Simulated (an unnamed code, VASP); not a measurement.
## Sr: VASP beside the unnamed code

The input INCAR:

```
SYSTEM = Sr
PREC = Accurate
ENCUT = 600
EDIFF = 1E-7
ISMEAR = 0
SIGMA = 0.1
LREAL = .FALSE.
LASPH = .TRUE.
NELM = 100
ALGO = Normal
ISIF = 3
LWAVE = .FALSE.
LCHARG = .FALSE.
GGA = PE
IBRION = 2
NSW = 90
EDIFFG = -0.04
```

The input KPOINTS:

```
Automatic mesh
0
G
  4 4 4
  0 0 0
```

POSCAR

```
Sr
1.0
    0.0000000000      4.3486741600      4.3486741600
    4.3486741600      0.0000000000      4.3486741600
    4.3486741600      4.3486741600      0.0000000000
Sr
3
Direct
    0.2500000000      0.2500000000      0.2500000000
    0.7500000000      0.7500000000      0.7500000000
    0.5000000000      0.5000000000      0.5000000000
```

Input for the unnamed code:

```yaml
crystal:
  lattice:
    - [0.0, 4.34867416, 4.34867416]
    - [4.34867416, 0.0, 4.34867416]
    - [4.34867416, 4.34867416, 0.0]
  atoms:
    - { symbol: Sr, position: [0.25, 0.25, 0.25] }
    - { symbol: Sr, position: [0.75, 0.75, 0.75] }
    - { symbol: Sr, position: [0.5, 0.5, 0.5] }
basis:
  ecutwfc: 420
kpoints:
  mp_grid: { grid: [4, 4, 4] }
hamiltonian:
  xc: pbe
scf:
  occupations: { method: gaussian, width: 0.1 }
  lower_state_search: "off"
output:
  forces: true
  stress: true
  eigenvalues: true
relax:
  adjacent_minimum: "off"
  f_tol: 0.04
  max_steps: 70
  cell: { stress_tol: 0.4 }
```

Alike in both runs: task relaxation of cell and atoms; functional PBE; k mesh 4 × 4 × 4; occupations gaussian, width 0.1 eV; no spin polarisation.

```csv
,VASP,unnamed code
version,VASP 6.6.1,unnamed code
potentials or method,"VASP PAW PBE potentials, release 64 (Sr_sv), cutoff 600 eV","scalar-relativistic, plane waves, PAW"
valence electrons in the cell,30,30
```

The unnamed code gave:

```
gap on the k mesh at the Fermi level, each at its own relaxed structure (eV)  : none
relaxed volume (Å³/atom)                                                      : 68.78
relaxed length of the cell vector where the two differ most in proportion (Å) : 6.633
```

Task: Which values does VASP return?

Result: gap on the k mesh at the Fermi level, each at its own relaxed structure (eV): none; relaxed volume (Å³/atom): 70.64; relaxed length of the cell vector where the two differ most in proportion (Å): 6.692.

A gap of «none» marks a metal or a gap that the smearing closes.

Noted on VASP's run: the volume moved by over 15 %.

Cost of the runs:

- unnamed code: 17 s of wall time on 1 thread of an Intel Xeon at 2.5 GHz (Skylake/Cascade Lake), started by `dft run input.yaml --threads 1 --pin off --max-ram 2560MiB --backend cpu --events-out ev --progress --plain --runs-dir out`.

Each time is that of a single run on a host shared with other jobs, which can slow it. The unnamed code's time covers its whole relaxation, of 4 steps. The unnamed code was a development build.
